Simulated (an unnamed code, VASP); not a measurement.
**Two plane-wave programs on Al3InN4**

```
CELL_PARAMETERS angstrom
4.84180 0.00000 0.00000
0.00000 4.84180 0.00000
0.00000 0.00000 4.84180
ATOMIC_POSITIONS crystal
Al 0.00000 0.50000 0.00000
Al 0.50000 0.00000 0.00000
Al 0.00000 0.00000 0.50000
In 0.50000 0.50000 0.50000
N 0.00000 0.00000 0.00000
N 0.50000 0.00000 0.50000
N 0.00000 0.50000 0.50000
N 0.50000 0.50000 0.00000
```

Alike in both runs: task relaxation of cell and atoms; functional PBE; k mesh 4 × 4 × 4; occupations gaussian, width 0.1 eV; no spin polarisation.

|  | VASP | unnamed code |
| --- | --- | --- |
| version | VASP 6.6.1 | unnamed code |
| potentials or method | VASP PAW PBE potentials, release 64 (Al, In_d, N) | scalar-relativistic, plane waves, PAW |
| plane-wave cutoff (eV) | 600 | 420 |
| valence electrons in the cell | 42 | 42 |

```tsv
	VASP	unnamed code	unnamed code less VASP
gap on the k mesh at the Fermi level, each at its own relaxed structure (eV)	1.84	1.88	+0.033
relaxed volume (Å³/atom)	9.85	9.83	-0.019
relaxed length of the cell vector where the two differ most in proportion (Å)	4.288	4.285	-0.0028
```

Noted on VASP's run: the volume moved by over 15 %.

Cost of the runs:

|  | VASP | unnamed code |
| --- | --- | --- |
| wall time | not given | 23 s |
| run on | 1 core | 1 thread |
| processor | Intel Xeon 8259CL | Intel Xeon Platinum 8259CL (Skylake/Cascade Lake) |
| launch command | `mpirun -np 1 vasp_std > vasp.out` | `dft run input.yaml --threads 1 --pin off --max-ram 2560MiB --backend cpu --events-out ev --progress --plain --runs-dir out` |

Each time is that of a single run on a shared host, so it is rough. The unnamed code's time covers its whole relaxation, of 8 steps. The unnamed code was a development build. These times show the scale of the cost.
